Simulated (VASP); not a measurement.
Input of a VASP 6.6.1 run:

The input INCAR:

```
ALGO = Normal
EDIFF = 1E-6
EDIFFG = -0.02
ENCUT = 520
GGA = PE
IBRION = 2
ISIF = 2
ISMEAR = 0
KPAR = 2
LASPH = T
LCHARG = F
LREAL = Auto
LWAVE = F
NELM = 100
NSW = 80
PREC = Accurate
SIGMA = 0.02
```

File KPOINTS:

```
Automatic mesh
0
Gamma
  2 2 2
  0.5 0.5 0.5
```

The input POSCAR:

```
Si32C
1.0
    0.0000000001     -6.6706137337      6.3650227274
   -0.0000000001      6.6706137337      6.3650227274
   -7.7025612697     -0.0000000001     -6.3650227274
Si C
32 1
Direct
    0.4897988035      0.3231321368      0.7500000000
    0.7397988035      0.5731321368      0.2500000000
    0.1147988035      0.4481321368      0.5000000000
    0.6147988035      0.9481321368      0.5000000000
    0.9897988035      0.8231321368      0.7500000000
    0.8647988035      0.1981321368      0.0000000000
    0.3647988035      0.6981321368      0.0000000000
    0.2397988035      0.0731321368      0.2500000000
    0.6981321368      0.3647988035      0.5000000000
    0.9481321368      0.6147988035      0.0000000000
    0.3231321368      0.4897988035      0.2500000000
    0.8231321368      0.9897988035      0.2500000000
    0.1981321368      0.8647988035      0.5000000000
    0.0731321368      0.2397988035      0.7500000000
    0.5731321368      0.7397988035      0.7500000000
    0.4481321368      0.1147988035      0.0000000000
    0.6768678632      0.5102011965      0.7500000000
    0.9268678632      0.7602011965      0.2500000000
    0.3018678632      0.6352011965      0.5000000000
    0.8018678632      0.1352011965      0.5000000000
    0.1768678632      0.0102011965      0.7500000000
    0.0518678632      0.3852011965      0.0000000000
    0.5518678632      0.8852011965      0.0000000000
    0.4268678632      0.2602011965      0.2500000000
    0.8852011965      0.5518678632      0.5000000000
    0.1352011965      0.8018678632      0.0000000000
    0.5102011965      0.6768678632      0.2500000000
    0.0102011965      0.1768678632      0.2500000000
    0.3852011965      0.0518678632      0.5000000000
    0.2602011965      0.4268678632      0.7500000000
    0.7602011965      0.9268678632      0.7500000000
    0.6352011965      0.3018678632      0.0000000000
    0.1502084058      0.1350097717      0.0081859922
```

Potentials or basis: VASP PAW PBE potentials, release 64 (Si, C).

Launch:

```sh
$ cat potpaw_PBE.64/Si/POTCAR potpaw_PBE.64/C/POTCAR > POTCAR
$ mpirun -np 4 vasp_std > vasp.out
```

(1) Predict the band gap on the k mesh.

(2) What does it give for the energy gained by relaxing?

Results:

(1) 0.14 eV.

(2) 82.9 meV/atom.

Caveat: the cell differs from its parent crystal (with an interstitial atom).

Cost: the PBE relaxation behind this (33 atoms in its input) needed 44 min of wall time on 4 MPI ranks of Intel Xeon Platinum 8488C (Sapphire Rapids). The host was shared with other jobs.
